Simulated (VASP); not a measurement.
A run of VASP 6.6.1 is set up as follows.

File INCAR:

```
  PREC = Accurate
  ENCUT = 800
  EDIFF = 1E-6
  ISMEAR = 0
  SIGMA = 0.1
  LREAL = False
  LASPH = True
  NELM = 300
  ALGO = All
  ISIF = 2
  LWAVE = False
  LCHARG = False
  GGA = PE
  NBANDS = 42
  GGA_COMPAT = False
  LMAXMIX = 6
  ISEARCH = 1
  KPAR = 4
```

KPOINTS

```
regular mesh
0
Gamma
  4 4 4
```

POSCAR

```
Ho3O
1.0
    4.5698388440      0.0000000000      0.0000000000
    0.0000000000      4.5698388440      0.0000000000
    0.0000000000      0.0000000000      4.5698388440
Ho O
3 1
Direct
    0.0000000000      0.5000000000      0.5000000000
    0.5000000000      0.5000000000      0.0000000000
    0.5000000000      0.0000000000      0.5000000000
    0.0000000000      0.0000000000      0.0000000000
```

Potentials or basis: VASP PAW PBE potentials, release 64 (Ho, O).

The run is started by

```bash
$ cat potpaw_PBE.64/Ho/POTCAR potpaw_PBE.64/O/POTCAR > POTCAR
$ mpirun -np 4 vasp_std > vasp.out
```

Q: Estimate the pressure.

A: -3.1 GPa.

Q: What does it give for the band gap on the k mesh?

A: Zero (an odd number of electrons rules out a gap without spin polarisation).

Caveat: the cell stands under tension; spin-orbit coupling is left out, which moves the levels of the heavy elements; the run has no spin polarisation; semilocal functionals describe open f shells poorly, which spoils levels, moments and volumes. Spin polarisation is off, so any magnetic state and its effect on volume and gap are missing.

The PBE single point behind this (4 atoms in its input) took 14 min on 4 MPI ranks of Intel Xeon Platinum 8259CL (Skylake/Cascade Lake). The host was shared with other jobs, which can slow a run.
